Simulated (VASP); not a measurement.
# BeH2 (Amm2) in VASP: relaxation of cell and atoms with PBE

Aim: the relaxation of cell and atoms of BeH2 with PBE.

All numbers are computed with VASP 6.6.1; they aren't measurements. Logs are shortened: lines on timing, memory, paths and dates and some standing lists are left out, and cuts for length are marked.

### Step 1. The cell of the first run

Symmetry: Amm2, No. 38, orthorhombic system. The conventional cell has a = 4.313 Å, b = 2.939 Å, c = 4.174 Å, α = 90.00°, β = 90.00°, γ = 90.00°. Within 3.2 Å of Be (site symmetry mm2) lie 12 H at 2.39 to 3.14 Å and 6 Be at 2.55 to 2.94 Å. H (site symmetry m) has 2 H at 1.41 to 1.53 Å within 1.9 Å.

The cell was generated, and may not be a known phase.

### Step 2. Relaxation of cell and atoms, PBE

File INCAR:

```
  PREC = Accurate
  ENCUT = 600
  EDIFF = 1E-7
  ISMEAR = 0
  SIGMA = 0.15
  LREAL = F
  LASPH = T
  NELM = 120
  ALGO = Normal
  ISIF = 3
  LWAVE = F
  LCHARG = F
  GGA = PE
  IBRION = 2
  NSW = 36
  EDIFFG = -0.08
  GGA_COMPAT = F
  NELMIN = 4
```

File KPOINTS:

```
Automatic mesh
0
Gamma
  3 6 6
```

File POSCAR:

```
BeH2
1.0
    4.3125853500      0.0000000000      0.0000000000
    0.0000000000      1.4693181200      2.0869673100
    0.0000000000     -1.4693181200      2.0869673100
Be H
1 2
Direct
    0.5000000000      0.8680468300      0.8680468300
    0.0000000000      0.7707342300      0.2914718100
    0.0000000000      0.2914718100      0.7707342300
```

Potentials or basis: VASP PAW PBE potentials, release 64 (Be, H).

The run is started by

```bash
> cat potpaw_PBE.64/Be/POTCAR potpaw_PBE.64/H/POTCAR > POTCAR
> mpirun -np 1 vasp_std > vasp.out
```

OUTCAR:

```text
PREC = Accurate
   ENCUT = 600
   EDIFF = 1E-7
   ISMEAR = 0
   LREAL = F
   LASPH = T
   NELM = 120
   ISIF = 3
   GGA = PE
   IBRION = 2
   NSW = 36
   EDIFFG = -0.08
   NELMIN = 4

 ion  position               nearest neighbor table
   1  0.500  0.868  0.868-
   2  0.000  0.771  0.291-
   3  0.000  0.291  0.771-

  LATTYP: Found a base centered orthorhombic cell.
 ALAT       =     2.9386362400
 B/A-ratio  =     1.4203645089
 C/A-ratio  =     1.4675465072

  Lattice vectors:

 A1 = (   0.0000000000,   1.4693181200,  -2.0869673100)
 A2 = (   0.0000000000,   1.4693181200,   2.0869673100)
 A3 = (   4.3125853500,   0.0000000000,   0.0000000000)

Analysis of symmetry for initial positions (statically):
=====================================================================
 Subroutine PRICEL returns:
 Original cell was already a primitive cell.

 Routine SETGRP: Setting up the symmetry group for a
 base centered orthorhombic supercell.

 Subroutine GETGRP returns: Found  4 space group operations
 (whereof  4 operations were pure point group operations)
 out of a pool of  8 trial point group operations.

The static configuration has the point symmetry C_2v.

Analysis of symmetry for dynamics (positions and initial velocities):
=====================================================================
 Subroutine PRICEL returns:
 Original cell was already a primitive cell.

 Routine SETGRP: Setting up the symmetry group for a
 base centered orthorhombic supercell.

 Subroutine GETGRP returns: Found  4 space group operations
 (whereof  4 operations were pure point group operations)
 out of a pool of  8 trial point group operations.

The dynamic configuration has the point symmetry C_2v.

 Subroutine INISYM returns: Found  4 space group operations
 (whereof  4 operations are pure point group operations),
 and found     1 'primitive' translations

----------------------------------------------------------------------------------------

                                     Primitive cell

  volume of cell :      26.4484

  direct lattice vectors                    reciprocal lattice vectors
     4.312585350  0.000000000  0.000000000     0.231879469  0.000000000  0.000000000
     0.000000000  1.469318120  2.086967310     0.000000000  0.340293904  0.239582095
     0.000000000 -1.469318120  2.086967310     0.000000000 -0.340293904  0.239582095

  length of vectors
     4.312585350  2.552318219  2.552318219     0.231879469  0.416172466  0.416172466

  position of ions in fractional coordinates (direct lattice)
     0.500000000  0.868046830  0.868046830
     0.000000000  0.770734230  0.291471810
     0.000000000  0.291471810  0.770734230

  ion indices of the primitive-cell ions
   primitive index   ion index
                 1           1
                 2           2
                 3           3

----------------------------------------------------------------------------------------

 KPOINTS: Automatic mesh

Automatic generation of k-mesh.
 Grid dimensions read from file:
 generate k-points for:    3    6    6

 Generating k-lattice:

  Cartesian coordinates                     Fractional coordinates (reciprocal lattice)
     0.077293156  0.000000000  0.000000000     0.333333333  0.000000000  0.000000000
     0.000000000  0.056715651  0.039930349     0.000000000  0.166666667 -0.000000000
     0.000000000 -0.056715651  0.039930349     0.000000000 -0.000000000  0.166666667

  Length of vectors
     0.077293156  0.069362078  0.069362078

  Shift w.r.t. Gamma in fractional coordinates (k-lattice)
     0.000000000  0.000000000  0.000000000

 Subroutine IBZKPT returns following result:
 ===========================================

 Found     26 irreducible k-points:

 Following reciprocal coordinates:
            Coordinates               Weight
  0.000000  0.000000  0.000000      1.000000
  0.333333  0.000000  0.000000      2.000000
  0.000000  0.166667  0.000000      4.000000
  0.333333  0.166667  0.000000      8.000000
  0.000000  0.333333 -0.000000      4.000000
  0.333333  0.333333 -0.000000      8.000000
[... 16 lines left out ...]
  0.000000 -0.333333  0.333333      2.000000
  0.333333 -0.333333  0.333333      4.000000
 [... further k-points ...]
   k-points           NKPTS =     26   k-points in BZ     NKDIM =     26   number of bands    NBANDS=      6
   number of dos      NEDOS =    301   number of ions     NIONS =      3
   total plane-waves  NPLWV =  14400
   dimension x,y,z NGX =    36 NGY =   20 NGZ =   20
   dimension x,y,z NGXF=    72 NGYF=   40 NGZF=   40
   ions per type =               1   2
   NGX,Y,Z   is equivalent  to a cutoff of  13.88, 13.03, 13.03 a.u.
   NGXF,Y,Z  is equivalent  to a cutoff of  27.76, 26.05, 26.05 a.u.
 SYSTEM =  unknown system
   PREC   = accura    normal or accurate (medium, high low for compatibility)
   ISTART =      0    job   : 0-new  1-cont  2-samecut
   ICHARG =      2    charge: 1-file 2-atom 10-const
   ISPIN  =      1    spin polarized calculation?
   LNONCOLLINEAR =      F non collinear calculations
   LSORBIT =      F    spin-orbit coupling
   LASPH  =      T    aspherical Exc in radial PAW
   ENCUT  =  600.0 eV  44.10 Ry    6.64 a.u.   8.61  5.10  5.10*2*pi/ulx,y,z
   NELM   =    120;   NELMIN=  4; NELMDL= -5     # of ELM steps
   EDIFF  = 0.1E-06   stopping-criterion for ELM
   LREAL  =      F    real-space projection
   EDIFFG = -.8E-01   stopping-criterion for IOM
   NSW    =     36    number of steps for IOM
   IBRION =      2    ionic relax: 0-MD 1-quasi-New 2-CG
   NFREE  =      1    steps in history (QN), initial steepest desc. (CG)
   ISIF   =      3    stress and relaxation
   ISYM   =      2    0-nonsym 1-usesym 2-fastsym
   POTIM  = 0.5000    time-step for ionic-motion
   TEBEG  =    0.0;   TEEND  =   0.0 temperature during run
   PSTRESS=    0.0 pullay stress
   NELECT =       4.0000    total number of electrons
   NUPDOWN=      -1.0000    fix difference up-down
   EMIN   =  10.00;   EMAX   =-10.00  energy-range for DOS
   EFERMI =   0.00;   METHOD = LEGACY
   ISMEAR =     0;   SIGMA  =   0.15  broadening in eV -4-tet -1-fermi 0-gaus
   EFERMI_NEDOS =   21; number of points for ismear=-14 and -15
   IALGO  =     38    algorithm
   IMIX   =      4    mixing-type and parameters
     AMIX     =   0.40;   BMIX     =  1.00
     AMIX_MAG =   1.60;   BMIX_MAG =  1.00
  volume/ion in A,a.u.               =       8.82        59.49
  Fermi-wavevector in a.u.,A,eV,Ry     =   0.872225  1.648266 10.350987  0.760776
  Thomas-Fermi vector in A             =   1.991444
   LORBIT       =      0    0 simple, 1 ext, 2 COOP (PROOUT), +10 PAW based schemes
   GGA     = PE    functional components
   LHFCALC =     F    Hartree Fock is set to
   AEXX    =    0.0000 exact exchange contribution
   IVDW    =     0    specifies the selected vdW correction
   LEPSILON=     F    determine dielectric tensor
   LRPA    =     F    only Hartree local field effects (RPA)
 conjugate gradient relaxation of ions
 non-spin polarized calculation
 Gauss-broadening in eV      SIGMA  =   0.15
  energy-cutoff  :      600.00
  volume of cell :       26.45
 maximum number of plane-waves:       906
 NGX is ok and might be reduce to    36
   NGX = 17   NGY = 11   NGZ = 11

--------------------------------------- Ionic step        1  -------------------------------------------

 number of electron       4.0000000 magnetization

 Free energy of the ion-electron system (eV)
  ---------------------------------------------------
  ext. energy  EPLUGINS =         0.00000000
  ---------------------------------------------------
  free energy    TOTEN  =        -7.22700014 eV

  energy without entropy =       -7.21117015  energy(sigma->0) =       -7.21908515

------------------------ aborting loop because EDIFF is reached ----------------------------------------

  FORCE on cell =-STRESS in cart. coord.  units (eV):
  Direction    XX          YY          ZZ          XY          YZ          ZX
  --------------------------------------------------------------------------------------
  -------------------------------------------------------------------------------------
  Total       -1.5712912     -5.9077959     -2.1215779      0.0000000      0.0000000      0.0000000
  in kB      -95.1849070   -357.8795546   -128.5199013      0.0000000      0.0000000      0.0000000
  external PRESSURE =    -193.8614543 kB  Pullay stress =       0.0000000 kB
[... 537 lines left out ...]
 k-point    24 :       0.3333   -0.3333    0.3333
  band No.  band energies     occupation
      1      -1.9516      2.00000
      2       4.9514      0.00000
      3       5.2338      0.00000
      4       7.5607      0.00000
      5      10.4756      0.00000
      6      12.7893      0.00000

 [... further k-points ...]

[... ionic steps 4 to 19 ...]

--------------------------------------- Ionic step       20  -------------------------------------------

 number of electron       4.0000004 magnetization

------------------------ aborting loop because EDIFF is reached ----------------------------------------

  FORCE on cell =-STRESS in cart. coord.  units (eV):
  Direction    XX          YY          ZZ          XY          YZ          ZX
  --------------------------------------------------------------------------------------
  -------------------------------------------------------------------------------------
  Total        0.0668898     -0.2594097     -0.7169496      0.0000000      0.0000000      0.0000000
  in kB        3.8398092    -14.8914082    -41.1564739      0.0000000      0.0000000      0.0000000
  external PRESSURE =     -17.4026910 kB  Pullay stress =       0.0000000 kB
[... 284 lines left out ...]
  energy  without entropy=       -9.3596516014  energy(sigma->0) =       -9.36214772

--------------------------------------- Ionic step       22  -------------------------------------------

 number of electron       4.0000004 magnetization

 Free energy of the ion-electron system (eV)
  ---------------------------------------------------
  ext. energy  EPLUGINS =         0.00000000
  ---------------------------------------------------
  free energy    TOTEN  =        -9.37104363 eV

  energy without entropy =       -9.36611283  energy(sigma->0) =       -9.36857823

 E-fermi :   0.0252     XC(G=0):  -7.8293

 val. band max:        0.0218378118   @ k =   0.0000   0.1667   0.0000
 cond. band min:       0.0258408339   @ k =   0.0000   0.1667   0.1667
 fundamental gap:      0.0040030221
 Fermi energy:         0.0252085597

 k-point     1 :       0.0000    0.0000    0.0000
  band No.  band energies     occupation
      1     -10.1255      2.00000
      2      -5.3797      2.00000
      3      -1.0216      2.00000
      4       8.9090      0.00000
      5       9.8640      0.00000
      6      19.3857      0.00000
[... 237 lines left out ...]
  FREE ENERGIE OF THE ION-ELECTRON SYSTEM (eV)
  ---------------------------------------------------
  free  energy   TOTEN  =        -9.3710436310 eV

  energy  without entropy=       -9.3661128292  energy(sigma->0) =       -9.36857823

 reached required accuracy - stopping structural energy minimisation
```

Wall time 64 s (1 thread of Intel Xeon (Emerald Rapids), shared host); peak memory 0.14 GiB.

What came out:

```yaml
Free_energy: -9.3710 eV
Relaxed_volume: 8.99 Å³/atom
Relaxed_cell: a = 5.994 Å, b = 2.278 Å, c = 2.278 Å, α = 60.15°, β = 90.00°, γ = 90.00°
Space_group_after_relaxing_to_0.1_Å: Amm2 (No. 38)
Energy_gained_by_relaxing: 714.7 meV/atom
Ionic_steps: 22
Pressure_after_relaxing: -0.4 GPa
Band_gap_on_the_k_mesh: zero (bands 2 and 3 overlap by 3.76 eV)
```

Forces in eV/Å, atoms in the order of the input:
```
Be   0.000  0.000 -0.002
H    0.000  0.002  0.001
H    0.000 -0.002  0.001
```

Stress tensor (GPa, compression positive):
```
 0.36  0.00  0.00
 0.00 -0.28  0.00
 0.00  0.00 -1.22
```

The path:
```tsv
step	energy change (eV)	largest force (eV/Å)	pressure (GPa)	volume (Å³)
1	0.0000	0.1967	-19.39	26.45
2	-0.6611	0.2619	-16.56	22.53
3	-0.7089	0.4745	55.93	12.73
4	-1.1999	0.3135	-7.42	18.57
5	-1.3487	0.2570	17.15	15.06
6	-1.3757	0.3616	4.75	16.40
7	-1.3833	0.3539	7.33	16.08
8	-1.5043	0.6382	12.10	16.25
9	-1.5108	0.6164	14.88	16.30
10	-1.6294	1.1219	15.14	17.02
11	-1.6867	3.8761	19.44	19.22
12	-1.7613	0.1385	16.09	18.00
13	-1.7713	1.4135	17.21	18.52
14	-1.8321	1.5666	15.02	19.19
15	-1.9536	2.1305	9.99	21.28
16	-1.9886	3.6981	4.81	25.82
17	-2.1261	0.6413	-0.79	27.58
18	-2.1301	0.1392	-1.77	27.97
19	-2.1300	0.0857	-1.88	28.01
20	-2.1322	0.0768	-1.74	27.91
21	-2.1376	0.0514	-1.31	27.60
22	-2.1440	0.0024	-0.38	26.98
```

Final structure:
```
Be H
1.0
     5.99367    0.00000    0.00000
     0.00000    1.14162    1.97151
     0.00000   -1.14162    1.97151
Be H
1 2
Direct
  0.50000 0.89700 0.89700
  0.00000 0.67981 0.35344
  0.00000 0.35344 0.67981
```

Caveat: the k points lie up to 0.53 Å⁻¹ apart in the final cell, too coarse for converged energies and pressures of a metal; a cell axis changed by over 15 % at a fixed basis, so the end point is rough.
